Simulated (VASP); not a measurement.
# Lu (Pm-3n) in VASP: single point with PBE

Aim: the single point of Lu with PBE.

All numbers are computed with VASP 6.6.1; they aren't measurements. Logs are shortened: lines on timing, memory, paths and dates and some standing lists are left out, and cuts for length are marked.

## Step 1: The cell of the first run

Symmetry: Pm-3n, No. 223, cubic system. Conventional cell: a = 6.262 Å, b = 6.262 Å, c = 6.262 Å, α = 90.00°, β = 90.00°, γ = 90.00°. Lu (site symmetry m-3) has 12 Lu at 3.50 Å within 4.6 Å. Within 4.1 Å of Lu (site symmetry -4m2) lie 14 Lu at 3.13 to 3.83 Å.

## Step 2: Single point, PBE

INCAR reads:

```
PREC = Accurate ; ENCUT = 520
EDIFF = 1E-6 ; ISMEAR = -1
SIGMA = 0.1 ; LREAL = F
LASPH = T ; NELM = 100
ALGO = Normal ; ISIF = 2
LWAVE = F ; LCHARG = F
GGA = PE ; NBANDS = 110
```

KPOINTS reads:

```
regular mesh
0
Gamma
  4 4 4
```

POSCAR reads:

```
Lu
1.0
    6.2616043971      0.0000000000      0.0000000000
    0.0000000000      6.2616043971      0.0000000000
    0.0000000000      0.0000000000      6.2616043971
Lu
8
Direct
    1.0000000000      0.0000000000      1.0000000000
    0.5000000000      0.5000000000      0.5000000000
    0.2500000000      1.0000000000      0.5000000000
    0.7500000000      1.0000000000      0.5000000000
    0.5000000000      0.2500000000      1.0000000000
    0.5000000000      0.7500000000      1.0000000000
    0.0000000000      0.5000000000      0.2500000000
    0.0000000000      0.5000000000      0.7500000000
```

Potentials or basis: VASP PAW PBE potentials, release 64 (Lu).

Command:

```sh
$ cat potpaw_PBE.64/Lu/POTCAR > POTCAR
$ mpirun -np 1 vasp_std > vasp.out
```

OUTCAR:

```text
PREC = Accurate
   ENCUT = 520
   EDIFF = 1E-6
   ISMEAR = -1
   LREAL = F
   LASPH = T
   NELM = 100
   ISIF = 2
   GGA = PE

 ion  position               nearest neighbor table
   1  0.000  0.000  0.000-   3 3.50   4 3.50   5 3.50   6 3.50   7 3.50   8 3.50   3 3.50   4 3.50
                             7 3.50   8 3.50   5 3.50   6 3.50
   2  0.500  0.500  0.500-   3 3.50   4 3.50   5 3.50   6 3.50   7 3.50   8 3.50   5 3.50   6 3.50
                             3 3.50   4 3.50   7 3.50   8 3.50
   3  0.250  0.000  0.500-   4 3.13   4 3.13   1 3.50   1 3.50   2 3.50   2 3.50
   4  0.750  0.000  0.500-   3 3.13   3 3.13   1 3.50   1 3.50   2 3.50   2 3.50
   5  0.500  0.250  0.000-   6 3.13   6 3.13   1 3.50   2 3.50   2 3.50   1 3.50
   6  0.500  0.750  0.000-   5 3.13   5 3.13   1 3.50   2 3.50   2 3.50   1 3.50
   7  0.000  0.500  0.250-   8 3.13   8 3.13   1 3.50   2 3.50   1 3.50   2 3.50
   8  0.000  0.500  0.750-   7 3.13   7 3.13   1 3.50   2 3.50   1 3.50   2 3.50

  LATTYP: Found a simple cubic cell.
 ALAT       =     6.2616043971

  Lattice vectors:

 A1 = (   6.2616043971,   0.0000000000,   0.0000000000)
 A2 = (   0.0000000000,   6.2616043971,   0.0000000000)
 A3 = (   0.0000000000,   0.0000000000,   6.2616043971)

Analysis of symmetry for initial positions (statically):
=====================================================================
 Subroutine PRICEL returns:
 Original cell was already a primitive cell.

 Routine SETGRP: Setting up the symmetry group for a
 simple cubic supercell.

 Subroutine GETGRP returns: Found 48 space group operations
 (whereof 24 operations were pure point group operations)
 out of a pool of 48 trial point group operations.

The static configuration has the point symmetry T_h .
 The point group associated with its full space group is O_h .

Analysis of symmetry for dynamics (positions and initial velocities):
=====================================================================
 Subroutine PRICEL returns:
 Original cell was already a primitive cell.

 Routine SETGRP: Setting up the symmetry group for a
 simple cubic supercell.

 Subroutine GETGRP returns: Found 48 space group operations
 (whereof 24 operations were pure point group operations)
 out of a pool of 48 trial point group operations.

The dynamic configuration has the point symmetry T_h .
 The point group associated with its full space group is O_h .

 Subroutine INISYM returns: Found 48 space group operations
 (whereof 24 operations are pure point group operations),
 and found     1 'primitive' translations

[... 96 lines left out ...]
   NFREE  =      0    steps in history (QN), initial steepest desc. (CG)
   ISIF   =      2    stress and relaxation
   ISYM   =      2    0-nonsym 1-usesym 2-fastsym
   POTIM  = 0.5000    time-step for ionic-motion
   TEBEG  =    0.0;   TEEND  =   0.0 temperature during run
   PSTRESS=    0.0 pullay stress
   NELECT =     200.0000    total number of electrons
   NUPDOWN=      -1.0000    fix difference up-down
   EMIN   =  10.00;   EMAX   =-10.00  energy-range for DOS
   EFERMI =   0.00;   METHOD = LEGACY
   ISMEAR =    -1;   SIGMA  =   0.10  broadening in eV -4-tet -1-fermi 0-gaus
   EFERMI_NEDOS =   21; number of points for ismear=-14 and -15
   IALGO  =     38    algorithm
   IMIX   =      4    mixing-type and parameters
     AMIX     =   0.40;   BMIX     =  1.00
     AMIX_MAG =   1.60;   BMIX_MAG =  1.00
  volume/ion in A,a.u.               =      30.69       207.09
  Fermi-wavevector in a.u.,A,eV,Ry     =   1.528971  2.889336 31.807045  2.337752
  Thomas-Fermi vector in A             =   2.636656
   LORBIT       =      0    0 simple, 1 ext, 2 COOP (PROOUT), +10 PAW based schemes
   GGA     = PE    functional components
   LHFCALC =     F    Hartree Fock is set to
   AEXX    =    0.0000 exact exchange contribution
   IVDW    =     0    specifies the selected vdW correction
   LEPSILON=     F    determine dielectric tensor
   LRPA    =     F    only Hartree local field effects (RPA)
 non-spin polarized calculation
  energy-cutoff  :      520.00
  volume of cell :      245.50
 maximum number of plane-waves:      6704
 NGX is ok and might be reduce to    48

 number of electron     199.9999892 magnetization

 Free energy of the ion-electron system (eV)
  ---------------------------------------------------
  ext. energy  EPLUGINS =         0.00000000
  ---------------------------------------------------
  free energy    TOTEN  =       -34.23555326 eV

  energy without entropy =      -33.53394555  energy(sigma->0) =      -33.88474941

 E-fermi :   2.1323     XC(G=0): -10.4140

 val. band max:        2.1253643974   @ k =   0.5000   0.2500   0.0000
 cond. band min:       2.1602542932   @ k =   0.5000   0.5000   0.2500
 fundamental gap:      0.0348898958
 Fermi energy:         2.1323041757

 k-point     1 :       0.0000    0.0000    0.0000
  band No.  band energies     occupation
      1     -54.3383      2.00000
      2     -54.3302      2.00000
      3     -54.3302      2.00000
      4     -54.2970      2.00000
      5     -54.2970      2.00000
      6     -54.2970      2.00000
[... 1119 lines left out ...]
    109       2.9848      0.00040
    110       2.9848      0.00040

------------------------ aborting loop because EDIFF is reached ----------------------------------------

  FORCE on cell =-STRESS in cart. coord.  units (eV):
  Direction    XX          YY          ZZ          XY          YZ          ZX
  --------------------------------------------------------------------------------------
  -------------------------------------------------------------------------------------
  Total        0.2750811      0.2750811      0.2750811      0.0000000      0.0000000      0.0000000
  in kB        1.7952068      1.7952068      1.7952068      0.0000000      0.0000000      0.0000000
  external PRESSURE =       1.7952068 kB  Pullay stress =       0.0000000 kB

 VOLUME and BASIS-vectors are now :
 -----------------------------------------------------------------------------
  energy-cutoff  :      520.00
  volume of cell :      245.50
      direct lattice vectors                 reciprocal lattice vectors
     6.261604397  0.000000000  0.000000000     0.159703478  0.000000000  0.000000000
     0.000000000  6.261604397  0.000000000     0.000000000  0.159703478  0.000000000
     0.000000000  0.000000000  6.261604397     0.000000000  0.000000000  0.159703478

 POSITION                                       TOTAL-FORCE (eV/Angst)
 -----------------------------------------------------------------------------------
      0.00000      0.00000      0.00000        -0.000000     -0.000000     -0.000000
      3.13080      3.13080      3.13080        -0.000000     -0.000000     -0.000000
      1.56540      0.00000      3.13080        -0.000000      0.000000      0.000000
      4.69620      0.00000      3.13080         0.000000     -0.000000      0.000000
      3.13080      1.56540      0.00000        -0.000000     -0.000000     -0.000000
      3.13080      4.69620      0.00000         0.000000      0.000000      0.000000
      0.00000      3.13080      1.56540        -0.000000     -0.000000     -0.000000
      0.00000      3.13080      4.69620         0.000000      0.000000     -0.000000
 -----------------------------------------------------------------------------------
    total drift:                                0.000000     -0.000000      0.000000

  FREE ENERGIE OF THE ION-ELECTRON SYSTEM (eV)
  ---------------------------------------------------
  free  energy   TOTEN  =       -34.2355532584 eV

  energy  without entropy=      -33.5339455535  energy(sigma->0) =      -33.88474941
```

Run time: 5.2 min. Hardware: 1 thread of AMD EPYC 7R13 (Zen 3), shared host; peak memory 0.39 GiB.

What came out:

```yaml
Free_energy: -34.2356 eV
Pressure: 0.2 GPa
Band_gap_on_the_k_mesh: zero (bands 100 and 101 overlap by 0.47 eV)
```

Levels at points of the mesh, in eV from the Fermi level:
```csv
k point,band 97,band 98,band 99,band 100,band 101,band 102,band 103,band 104
"(0.00, 0.00, 0.00)",-0.59,-0.59,-0.39,-0.39,-0.39,-0.08,-0.08,-0.08
"(0.50, 0.00, 0.00)",-0.70,-0.70,-0.06,-0.06,0.10,0.10,0.14,0.14
"(0.50, 0.50, 0.00)",-0.16,-0.02,-0.02,-0.02,-0.02,0.08,0.38,0.38
"(0.50, 0.50, 0.50)",0.08,0.08,0.08,0.08,0.54,0.54,0.54,0.54
```

Caveat: spin-orbit coupling is left out, which moves the levels of the heavy elements.

The gap in the log of VASP goes by the Fermi energy; the results here count the filled bands.